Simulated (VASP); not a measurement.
# Pb: single point with BLYP+D3(BJ)

Crystal: Pb.

```
CELL_PARAMETERS angstrom
3.61587 0.00000 0.00000
-1.80794 3.13144 0.00000
0.00000 0.00000 10.80978
ATOMIC_POSITIONS crystal
Pb 0.00000 0.00000 0.00000
Pb 0.33333 0.66667 0.25000
Pb 0.00000 0.00000 0.50000
Pb 0.66667 0.33333 0.75000
```

This isn't the form of Pb at room conditions, which is fcc.

```
Program                : VASP 6.6.1
Task                   : single point
Functional             : BLYP
Dispersion             : D3(BJ)
Potentials or basis    : VASP PAW PBE potentials, release 64 (Pb_d)
Cutoff                 : 500 eV
k mesh                 : 4 × 4 × 1
Occupations            : fermi-dirac, width 0.2 eV
Spin                   : no spin polarisation
Dipole correction      : no
Further INCAR settings : ALGO = Normal; EDIFF = 1e-06; NBANDS = 36
```

The pressure is 0.1 GPa, the band gap on the k mesh is zero (bands 28 and 29 overlap by 5.36 eV) and the dispersion energy per atom is -0.992 eV.

Levels at points of the mesh, in eV from the Fermi level:
```csv
k point,band 23,band 24,band 25,band 26,band 27,band 28,band 29,band 30,band 31,band 32
"(0.00, 0.00, 0.00)",-10.14,-7.28,-3.65,1.92,1.98,4.61,4.61,5.54,5.54,5.60
"(0.50, 0.00, 0.00)",-7.66,-6.86,-3.72,-3.47,-1.56,-1.09,0.28,1.11,1.51,3.04
```

Run time: 65 s on 1 thread of Intel(R) Xeon(R) Processor (Emerald Rapids), with other jobs on the host, peak memory 0.24 GiB.

Caveat: the k points lie up to 0.58 Å⁻¹ apart, too coarse for converged energies and pressures of a metal; the PAW data sets were made with another functional, which shifts forces and pressure a little; spin-orbit coupling is left out, which moves the levels of the heavy elements.
